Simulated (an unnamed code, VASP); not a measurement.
# Two plane-wave programs on Si24H8F

```
Si H F
1.0
     7.68059    7.68059    0.00000
    -7.68059    7.68059    0.00000
     0.00000    0.00000   23.42765
Si H F
48 16 2
Direct
  0.69910 0.29796 0.40682
  0.82047 0.67958 0.41043
  0.06020 0.94325 0.40871
  0.30776 0.19083 0.43029
  0.96758 0.53586 0.44094
  0.21339 0.78812 0.42394
  0.46302 0.03156 0.44514
  0.55210 0.44540 0.41732
  0.88059 0.39005 0.37684
  0.87642 0.87239 0.37487
  0.13561 0.12625 0.37522
  0.37574 0.36438 0.37691
  0.11455 0.62460 0.37743
  0.37688 0.88945 0.37859
  0.60504 0.11657 0.37887
  0.62784 0.62075 0.37514
  0.00113 0.25243 0.32251
  0.00563 0.74911 0.31301
  0.25202 0.99694 0.31405
  0.49940 0.24837 0.31491
  0.24854 0.49849 0.32385
  0.49854 0.75439 0.32330
  0.74418 0.00173 0.32245
  0.75171 0.49841 0.31309
  0.87337 0.12638 0.26454
  0.87721 0.62544 0.25739
  0.12565 0.87707 0.25686
  0.37517 0.12361 0.25759
  0.12654 0.37464 0.26280
  0.37428 0.62547 0.26498
  0.62528 0.87364 0.26268
  0.62225 0.37491 0.25832
  0.75030 0.24953 0.20297
  0.74936 0.75092 0.20226
  0.99682 0.00324 0.20289
  0.24931 0.25064 0.20230
  0.00279 0.49796 0.20214
  0.25177 0.74826 0.20271
  0.50172 0.99758 0.20212
  0.49709 0.50268 0.20311
  0.87500 0.37500 0.14551
  0.87500 0.87500 0.14551
  0.12500 0.12500 0.14551
  0.37500 0.37500 0.14551
  0.12500 0.62500 0.14551
  0.37500 0.87500 0.14551
  0.62500 0.12500 0.14551
  0.62500 0.62500 0.14551
  0.95163 0.29837 0.10671
  0.79837 0.45163 0.10671
  0.95163 0.79837 0.10671
  0.79837 0.95163 0.10671
  0.20163 0.04837 0.10671
  0.04837 0.20163 0.10671
  0.45163 0.29837 0.10671
  0.29837 0.45163 0.10671
  0.20163 0.54837 0.10671
  0.04837 0.70163 0.10671
  0.45163 0.79837 0.10671
  0.29837 0.95163 0.10671
  0.70163 0.04837 0.10671
  0.54837 0.20163 0.10671
  0.70163 0.54837 0.10671
  0.54837 0.70163 0.10671
  0.23831 0.76031 0.49125
  0.25750 0.23665 0.49260
```

Alike in both runs: task single point; functional revPBE; dispersion D3(BJ); k mesh 1 × 1 × 1; occupations gaussian, width 0.03 eV; no spin polarisation.

|  | VASP | unnamed code |
| --- | --- | --- |
| version | VASP 6.6.1 | unnamed code |
| potentials or method | VASP PAW PBE potentials, release 64 (Si, H, F) | scalar-relativistic, plane waves, PAW |
| plane-wave cutoff (eV) | 520 | 420 |
| valence electrons in the cell | 222 | 222 |

```tsv
	VASP	unnamed code	unnamed code less VASP
rms of the force components (eV/Å)	0.118	0.107	-0.0104
```

VASP's potentials were made for PBE, not for revPBE. Atom by atom the forces differ by 0.025 eV/Å (rms over components). The unnamed code's warnings: dispersion switch in reach.

The k mesh is coarse, so the values compare programs but aren't converged.

Time and hardware:

|  | VASP | unnamed code |
| --- | --- | --- |
| wall time | not given | 9.6 s |
| run on | 1 core | 4 threads |
| processor | virtual AMD Turin | AMD EPYC 7R13 (Zen 3) |
| GPUs | none | 1 NVIDIA H100 GPU |
| launch command | `mpirun -np 1 vasp_gam > vasp.out` | not recorded |

Each run was timed once on a host shared with other jobs, which can slow it. A time includes anything else that the run computed. The unnamed code was a development build. These times show the scale of the cost.
